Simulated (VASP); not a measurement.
Runs of VASP 6.6.1 on Ti2Co. The structure is that of space group Fd-3m (No. 227), or close to it. The cells are those of the table. 

```tsv
spin	cell	cutoff (eV)	smearing	second try	gap on the mesh (eV)	pressure (GPa)	moment (μB)
collinear, ferromagnetic start	a = 5.029 Å, angles 60.0°, 6 atoms	520	gaussian 0.1 eV	-	none	-5.8	2.11
off	a = 4.525 Å, angles 60.0°, 6 atoms	550	gaussian 0.1 eV	not_converged	none	53.8	-
collinear, ferromagnetic start	a = 4.759 Å, angles 60.0°, 6 atoms	520	gaussian 0.1 eV	-	none	16.1	1.13
collinear, ferromagnetic start	a = 4.821 Å, angles 60.0°, 6 atoms	520	gaussian 0.1 eV	-	none	9.3	1.39
collinear, ferromagnetic start	a = 4.912 Å, angles 60.0°, 6 atoms	520	gaussian 0.1 eV	-	none	(b)	1.75
off	a = 4.912 Å, angles 60.0°, 6 atoms	550	gaussian 0.1 eV	not_converged	none	0.4	-
off	a = 4.695 Å, angles 60.0°, 6 atoms	550	gaussian 0.1 eV	not_converged	none	23.8	-
collinear, ferromagnetic start	a = 4.695 Å, angles 60.0°, 6 atoms	520	gaussian 0.1 eV	-	none	(a)	0.74
off	a = 4.628 Å, angles 60.0°, 6 atoms	550	gaussian 0.1 eV	not_converged	none	34.1	-
collinear, ferromagnetic start	a = 4.759 Å, angles 60.0°, 6 atoms	520	gaussian 0.2 eV	-	none	16.0	0.90
```

Alike in all rows: task single point; level PBEsol; potentials or basis VASP PAW PBE potentials, release 64 (Ti_sv, Co); k mesh 10 × 10 × 10.

Q: Estimate the missing entries.

A: (a) 24.0; (b) 1.5.

Caveats: the PAW data sets were made with another functional, which shifts forces and pressure a little; the cell stands under pressure (at least some runs); the cell stands under tension (at least some runs).

A gap of «none» marks levels without a gap at the run's occupations.

Time and hardware: 10 timed runs behind this (PBEsol single point; inputs of 6 atoms) needed 68 s to 30 min of wall time each (median 4.3 min), on 1 to 4 MPI ranks of various AMD EPYC and Intel Xeon processors. Launch command of the longest: `mpirun -np 1 vasp_std > vasp.out`. The hosts were shared with other jobs.
